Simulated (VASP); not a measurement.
Write the native input for VASP 6.6.1 that does the following.

```
Task                   : single point
Functional             : PBE
Potentials or basis    : VASP PAW PBE potentials, release 64 (Gd)
Cutoff                 : 520 eV
k mesh                 : 8 × 8 × 8
Occupations            : fermi-dirac, width 0.05 eV
Spin                   : collinear spin, ferromagnetic start
Starting moments       : [5.2] μB
Fixed moment           : 5.2 μB
Dipole correction      : no
Further INCAR settings : ALGO = Normal; EDIFF = 1e-06; NBANDS = 19
```

The structure of Gd lies in POSCAR:

```
Gd
1.0
   -2.0250000000      2.0250000000      2.0250000000
    2.0250000000     -2.0250000000      2.0250000000
    2.0250000000      2.0250000000     -2.0250000000
Gd
1
Direct
    0.0000000000      0.0000000000      0.0000000000
```

This isn't the form of Gd at room conditions, which is hcp.

One way to write it, as run:

INCAR

```
SYSTEM = Gd
  PREC = Accurate
  ENCUT = 520
  EDIFF = 1E-6
  ISMEAR = -1
  SIGMA = 0.05
  LREAL = .False.
  LASPH = .True.
  NELM = 150
  ALGO = Normal
  ISIF = 2
  LWAVE = .False.
  LCHARG = .False.
  ISPIN = 2
  MAGMOM = 5.2
  LORBIT = 11
  NUPDOWN = 5.2
  LMAXMIX = 6
  GGA = PE
  NBANDS = 19
```

KPOINTS

```
regular mesh
0
Gamma
  8 8 8
  0 0 0
```

Potentials or basis: VASP PAW PBE potentials, release 64 (Gd).

The run is started by

```console
$ cat potpaw_PBE.64/Gd/POTCAR > POTCAR
$ mpirun -np 1 vasp_std > vasp.out
```

It gave:

```yaml
Pressure: 3.3 GPa
Net_moment: 5.20 μB per cell
Site_moments: Gd +6.16 μB
Valence_electrons_inside_the_program's_atomic_spheres: Gd 15.26
```

Caveat: the cell stands under pressure; the total moment is fixed, so each spin has its own Fermi level and the state may be an excited one.

Wall time 34 s on 1 thread of AMD EPYC 9R45 96-Core Processor (Zen 5), on a shared host, peak memory 0.16 GiB.
